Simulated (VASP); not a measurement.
A run of VASP 6.6.1:

The input INCAR:

```
SYSTEM = PbSe
PREC     = Accurate       ! precision mode
ENCUT    = 500            ! plane-wave cutoff, eV
EDIFF    = 1E-6           ! SCF threshold, eV
ISMEAR   = 0              ! smearing method
SIGMA    = 0.01           ! smearing width, eV
LREAL    = .FALSE.        ! projectors in reciprocal space
LASPH    = .TRUE.         ! aspherical terms in the spheres
NELM     = 120            ! most SCF steps
ALGO     = Normal         ! electronic algorithm
ISIF     = 2              ! what is computed and relaxed
LWAVE    = .FALSE.        ! write WAVECAR
LCHARG   = .FALSE.        ! write CHGCAR
GGA      = PE             ! functional
NBANDS   = 17             ! bands
GGA_COMPAT= .FALSE.
```

File KPOINTS:

```
Automatic mesh
0
G
  10 10 10
  0 0 0
```

File POSCAR:

```
PbSe
1.0
    0.0000000000      3.1088963744      3.1088963744
    3.1088963744      0.0000000000      3.1088963744
    3.1088963744      3.1088963744      0.0000000000
Pb Se
1 1
Direct
    0.0000000000      0.0000000000      0.0000000000
    0.5000000000      0.5000000000      0.5000000000
```

Potentials or basis: VASP PAW PBE potentials, release 64 (Pb_d, Se).

Launch:

```sh
$ cat potpaw_PBE.64/Pb_d/POTCAR potpaw_PBE.64/Se/POTCAR > POTCAR
$ mpirun -np 1 vasp_std > vasp.out
```

Hardware: 1 thread of Intel(R) Xeon(R) Processor (Emerald Rapids), on a shared host.

Task: Estimate the wall time of this run.

Result: Run time: 21 s on 1 thread of Intel(R) Xeon(R) Processor (Emerald Rapids), with other jobs on the host, peak memory 0.2 GiB. Counts: scf iterations 12, k points 47.
